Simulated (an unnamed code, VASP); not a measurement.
# Two plane-wave programs on In2GaAs3

Contents of POSCAR:

```
In2GaAs3
1.0
    4.2728116051      0.0000000000      0.0000000000
   -2.1364058025      3.7003633956      0.0000000000
    0.0000000000      0.0000000000     10.4922308000
In Ga As
2 1 3
Direct
    0.3333333333      0.6666666667      0.0053320000
    0.6666666667      0.3333333333      0.6602850000
    0.0000000000      0.0000000000      0.3327260000
    0.3333333333      0.6666666667      0.7511670000
    0.6666666667      0.3333333333      0.4048620000
    0.0000000000      0.0000000000      0.0956270000
```

INCAR.step1

```
PREC = Accurate
ENCUT = 520
ISMEAR = 0
SIGMA = 0.1
LREAL = F
LASPH = T
NELM = 100
NBANDS = 36
GGA = PE
ALGO = Normal
EDIFF = 1E-4
LWAVE = T
LCHARG = F
```

File INCAR.step2:

```
PREC = Accurate
ENCUT = 520
EDIFF = 1E-6
ISMEAR = 0
SIGMA = 0.1
LREAL = F
LASPH = T
NELM = 100
ALGO = Normal
ISIF = 2
LWAVE = F
LCHARG = T
METAGGA = R2SCAN
LMIXTAU = T
LELF = T
LVHAR = T
NBANDS = 36
ISTART = 1
```

File KPOINTS:

```
Automatic mesh
0
Gamma
  12 12 4
```

Input for the unnamed code:

```yaml
crystal:
  lattice:
    - [4.2728116051, 0.0, 0.0]
    - [-2.1364058025, 3.7003633956, 0.0]
    - [0.0, 0.0, 10.4922308]
  atoms:
    - { symbol: In, position: [0.3333333333, 0.6666666667, 0.005332] }
    - { symbol: In, position: [0.6666666667, 0.3333333333, 0.660285] }
    - { symbol: Ga, position: [0.0, 0.0, 0.332726] }
    - { symbol: As, position: [0.3333333333, 0.6666666667, 0.751167] }
    - { symbol: As, position: [0.6666666667, 0.3333333333, 0.404862] }
    - { symbol: As, position: [0.0, 0.0, 0.095627] }
basis:
  ecutwfc: 500
kpoints:
  mp_grid: { grid: [12, 12, 4] }
  band_path:
    path:
      - [[0.0, 0.0, 0.0], [0.5, 0.0, 0.0], [0.33333333, 0.33333333, 0.0], [0.0, 0.0, 0.0], [0.0, 0.0, 0.5], [0.5, 0.0, 0.5], [0.33333333, 0.33333333, 0.5], [0.0, 0.0, 0.5]]
      - [[0.5, 0.0, 0.5], [0.5, 0.0, 0.0]]
      - [[0.33333333, 0.33333333, 0.5], [0.33333333, 0.33333333, 0.0]]
    npoints: 14
hamiltonian:
  xc: r2scan
scf:
  occupations: { method: gaussian, width: 0.1 }
  n_extra_bands: 15
output:
  forces: true
  stress: true
  eigenvalues: true
  populations: true
  dos: { projected: true, de: 0.02, nscf_kmesh: { grid: [15, 15, 5] } }
  bader: true
  write_density: true
  write_potential: true
  elf: true
  volumetric_format: npy
```

Alike in both runs: task single point; functional r2SCAN; k mesh 12 × 12 × 4; occupations gaussian, width 0.1 eV; no spin polarisation.

|  | VASP | unnamed code |
| --- | --- | --- |
| version | VASP 6.6.1 | unnamed code |
| potentials or method | VASP PAW PBE potentials, release 64 (In_d, Ga_d, As), cutoff 520 eV | scalar-relativistic, plane waves, PAW |
| valence electrons in the cell | 54 | 84 |

VASP gave:

* gap on the k mesh at the Fermi level (eV): none
* pressure (GPa): -2.2
* rms of the force components (eV/Å): 0.018

Question: Estimate the unnamed code's values.

Answer: gap on the k mesh at the Fermi level (eV): none; pressure (GPa): -2.2; rms of the force components (eV/Å): 0.020.

VASP's potentials were made for PBE, not for r2SCAN. Atom by atom the forces differ by 0.003 eV/Å (rms over components). A gap of «none» marks a metal or a gap that the smearing closes. VASP's potentials hold 54 valence electrons a cell and the unnamed code's 84, so a difference there can come from the potentials and not from the codes.

How long it took:

|  | unnamed code | VASP |
| --- | --- | --- |
| wall time | 149 s | not given |
| run on | 4 threads | 1 core |
| processor | Arm Neoverse V1 | Intel Xeon 6975P-C (Granite Rapids) |
| launch command | `dft run input.yaml --threads 4 --pin off --max-ram 8192MiB --backend cpu --events-out ev --progress --plain --runs-dir out` | `mpirun -np 1 vasp_std > vasp.out` |

Each run was timed once on a host shared with other jobs, which can slow it. A time includes anything else that the run computed. The unnamed code was a development build. These times show the scale of the cost.
